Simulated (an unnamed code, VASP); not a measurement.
# One calculation of Zn2S, two programs

Contents of INCAR:

```
ALGO     = Normal         # electronic algorithm
EDIFF    = 1E-6           # SCF threshold, eV
ENCUT    = 500            # plane-wave cutoff, eV
GGA      = PE             # functional
GGA_COMPAT= False        
ISIF     = 2              # what is computed and relaxed
ISMEAR   = 0              # smearing method
LASPH    = True           # aspherical terms in the spheres
LCHARG   = False          # write CHGCAR
LREAL    = False          # projectors in reciprocal space
LWAVE    = False          # write WAVECAR
NBANDS   = 22             # bands
NELM     = 120            # most SCF steps
PREC     = Accurate       # precision mode
SIGMA    = 0.1            # smearing width, eV
```

Contents of KPOINTS:

```
k-points
0
Gamma
  6 6 4
```

File POSCAR:

```
Zn2S
1.0
    3.0234609838     -1.7781063030      0.0000000000
    3.0234609838      1.7781063030      0.0000000000
   -0.0615408975      0.0000000000      4.8501820053
Zn S
2 1
Direct
    0.3387080236      0.3387080236      0.3053212929
    0.6612919764      0.6612919764      0.6946787071
    0.0000000000      0.0000000000      0.0000000000
```

Input for the unnamed code:

```yaml
crystal:
  lattice:
    - [3.0234609838, -1.778106303, 0.0]
    - [3.0234609838, 1.778106303, 0.0]
    - [-0.0615408975, 0.0, 4.8501820053]
  atoms:
    - { symbol: Zn, position: [0.3387080236, 0.3387080236, 0.3053212929] }
    - { symbol: Zn, position: [0.6612919764, 0.6612919764, 0.6946787071] }
    - { symbol: S, position: [0.0, 0.0, 0.0] }
basis:
  ecutwfc: 420
kpoints:
  mp_grid: { grid: [6, 6, 4] }
hamiltonian:
  xc: pbe
scf:
  occupations: { method: gaussian, width: 0.1 }
  lower_state_search: "off"
output:
  forces: true
  stress: true
  eigenvalues: true
```

Change from the starting cell: species swapped into the V2H type (C2/m, No. 12).

Alike in both runs: task single point; functional PBE; k mesh 6 × 6 × 4; occupations gaussian, width 0.1 eV; no spin polarisation.

|  | VASP | unnamed code |
| --- | --- | --- |
| version | VASP 6.6.1 | unnamed code |
| potentials or method | VASP PAW PBE potentials, release 64 (Zn, S) | scalar-relativistic, plane waves, PAW |
| plane-wave cutoff (eV) | 500 | 420 |
| valence electrons in the cell | 30 | 30 |

The unnamed code gave:

* gap on the k mesh at the Fermi level (eV): none
* pressure (GPa): -0.1
* traceless stress, the component that is largest in VASP (GPa): 0.64
* rms of the force components (eV/Å): 0.018

Problem. Which values does VASP return?

Solution. gap on the k mesh at the Fermi level (eV): none; pressure (GPa): 0.1; traceless stress, the component that is largest in VASP (GPa): 0.64; rms of the force components (eV/Å): 0.021.

Atom by atom the forces differ by 0.004 eV/Å (rms over components). A gap of «none» marks a metal or a gap that the smearing closes.

Run times:

|  | unnamed code | VASP |
| --- | --- | --- |
| wall time | 2.9 s | not given |
| run on | 1 thread | 1 core |
| processor | Arm Neoverse V2 | Intel Xeon 8259CL |
| launch command | `dft run input.yaml --threads 1 --pin off --max-ram 2560MiB --backend cpu --events-out ev --progress --plain --runs-dir out` | `mpirun -np 1 vasp_std > vasp.out` |

Each time is that of a single run on a shared host, so it is rough. A time includes anything else that the run computed. The unnamed code was a development build. These times show the scale of the cost.
